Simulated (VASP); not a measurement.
Input of a VASP 6.6.1 run:

Contents of INCAR:

```
PREC = Accurate ; ENCUT = 500
EDIFF = 1E-6 ; ISMEAR = 0
SIGMA = 0.02 ; LREAL = F
LASPH = T ; NELM = 200
ALGO = Normal ; ISIF = 2
LWAVE = F ; LCHARG = F
GGA = PE ; IVDW = 12
NBANDS = 33 ; GGA_COMPAT = F
LMAXMIX = 6
```

Contents of KPOINTS:

```
regular mesh
0
Gamma
  6 6 4
```

File POSCAR:

```
KPrBr4
1.0
    5.0726745929      0.0000000000      0.0000000000
    0.0000000000      5.0726745929      0.0000000000
    0.0000000000      0.0000000000      7.6356819184
K Pr Br
1 1 4
Direct
    0.5000000000      0.5000000000      0.5000000000
    0.0000000000      0.0000000000      0.0000000000
    0.5000000000      0.0000000000      0.7722484539
    0.0000000000      0.5000000000      0.2277515461
    0.5000000000      0.0000000000      0.2277515461
    0.0000000000      0.5000000000      0.7722484539
```

Potentials or basis: VASP PAW PBE potentials, release 64 (K_sv, Pr_3, Br), 4f in core.

Launch:

```sh
$ cat potpaw_PBE.64/K_sv/POTCAR potpaw_PBE.64/Pr_3/POTCAR potpaw_PBE.64/Br/POTCAR > POTCAR
$ mpirun -np 1 vasp_std > vasp.out
```

(1) Predict the dispersion energy per atom.

(2) What does it give for the largest force?

(3) What does it give for the pressure?

(4) What does it give for the band gap on the k mesh?

## Answers

(1) -0.249 eV.

(2) 0.029 eV/Å.

(3) 0.3 GPa.

(4) 2.65 eV (least direct gap 2.97 eV).

Caveat: three body term missing; spin-orbit coupling is left out, which moves the levels of the heavy elements; the 4f electrons are frozen in the core, so they carry no moment and show no levels.

The PBE+D3(BJ) single point behind this (6 atoms in its input) needed 2.6 min of wall time on one MPI rank of Intel Xeon Platinum 8259CL (Skylake/Cascade Lake). The host was shared with other jobs, which can slow a run.
